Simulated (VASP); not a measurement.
A run of VASP 6.6.1:

The input POSCAR:

```
In2Sb
1.0
    5.4154617284      0.0000000000      0.0000000000
   -2.7077308642      4.6899274300      0.0000000000
    0.0000000000      0.0000000000      6.4473186215
In Sb
4 2
Direct
    0.6666666667      0.3333333333      0.2500000000
    0.3333333333      0.6666666667      0.7500000000
    0.0000000000      0.0000000000      0.5000000000
    0.0000000000      0.0000000000      0.0000000000
    0.6666666667      0.3333333333      0.7500000000
    0.3333333333      0.6666666667      0.2500000000
```

Contents of INCAR.step1:

```
ALGO = Normal
EDIFF = 1E-4
ENCUT = 520
GGA = PE
ISMEAR = 0
LASPH = T
LCHARG = F
LREAL = F
LWAVE = T
NBANDS = 40
NELM = 100
PREC = Accurate
SIGMA = 0.15
```

Contents of INCAR.step2:

```
ALGO = Normal
EDIFF = 1E-7
ENCUT = 520
ISIF = 2
ISMEAR = 0
ISTART = 1
LASPH = T
LCHARG = F
LMIXTAU = T
LREAL = F
LWAVE = F
METAGGA = R2SCAN
NBANDS = 40
NELM = 100
PREC = Accurate
SIGMA = 0.15
```

KPOINTS

```
k-points
0
Gamma
  6 6 6
```

Potentials or basis: VASP PAW PBE potentials, release 64 (In_d, Sb).

Run with:

```bash
$ cat potpaw_PBE.64/In_d/POTCAR potpaw_PBE.64/Sb/POTCAR > POTCAR
$ cp INCAR.step1 INCAR
$ mpirun -np 1 vasp_std > vasp.out
$ cp INCAR.step2 INCAR
$ mpirun -np 1 vasp_std > vasp.out
```

Hardware: 1 thread of Intel(R) Xeon(R) 6975P-C (Granite Rapids) (shared host).

Question: How long does it take, and how much memory?

Answer: It took 5.9 min on 1 thread of Intel(R) Xeon(R) 6975P-C (Granite Rapids), with other jobs on the host, peak memory 0.38 GiB. Counts: k points 28.
